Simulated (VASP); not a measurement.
Write the native input for VASP 6.6.1 that does the following.

| Item | Value |
| --- | --- |
| Task | single point |
| Functional | PBE |
| Dispersion | D3(BJ) |
| Potentials or basis | VASP PAW PBE potentials, release 64 (Cd, Te, H) |
| Cutoff | 400 eV |
| k mesh | 6 × 6 × 1 |
| Occupations | gaussian, width 0.05 eV |
| Spin | no spin polarisation |
| Dipole correction | yes |
| Further INCAR settings | ALGO = Normal; EDIFF = 1e-06; NBANDS = 18; NELMDL = -8 |

The structure of CdTeH2 lies in POSCAR:

```
CdTeH2
1.0
    4.6795477151      0.0000000000      0.0000000000
   -2.3397738575      4.0526071995      0.0000000000
    0.0000000000      0.0000000000     18.5299487853
Cd Te H
1 1 2
Direct
    0.3333333333      0.6666666667      0.2444663414
    0.6666666667      0.3333333333      0.2158667596
   -0.0566918995      0.0566918995      0.3847797351
    0.0566918995     -0.0566918995      0.3847797351
```

These files were run (other wordings do the same):

INCAR

```
SYSTEM = CdTeH2
PREC = Accurate
ENCUT = 400
EDIFF = 1E-6
ISMEAR = 0
SIGMA = 0.05
LREAL = .FALSE.
LASPH = .TRUE.
NELM = 120
ALGO = Normal
ISIF = 2
LWAVE = .FALSE.
LCHARG = .FALSE.
LDIPOL = .TRUE.
IDIPOL = 3
DIPOL = 0.5 0.5 0.307
GGA = PE
IVDW = 12
NBANDS = 18
GGA_COMPAT = .FALSE.
NELMDL = -8
```

KPOINTS

```
regular mesh
0
G
  6 6 1
  0 0 0
```

Potentials or basis: VASP PAW PBE potentials, release 64 (Cd, Te, H).

The run is started by

```sh
$ cat potpaw_PBE.64/Cd/POTCAR potpaw_PBE.64/Te/POTCAR potpaw_PBE.64/H/POTCAR > POTCAR
$ mpirun -np 1 vasp_std > vasp.out
```

Results of the run:

```
Largest force              : 3.314 eV/Å
Band gap on the k mesh     : 1.31 eV, direct
Dispersion energy per atom : -0.102 eV
```

Caveat: spin-orbit coupling is left out, which moves the levels of the heavy elements.

It took 52 s on 1 thread of AMD EPYC 9R45 96-Core Processor (Zen 5), on a shared host, peak memory 0.34 GiB.
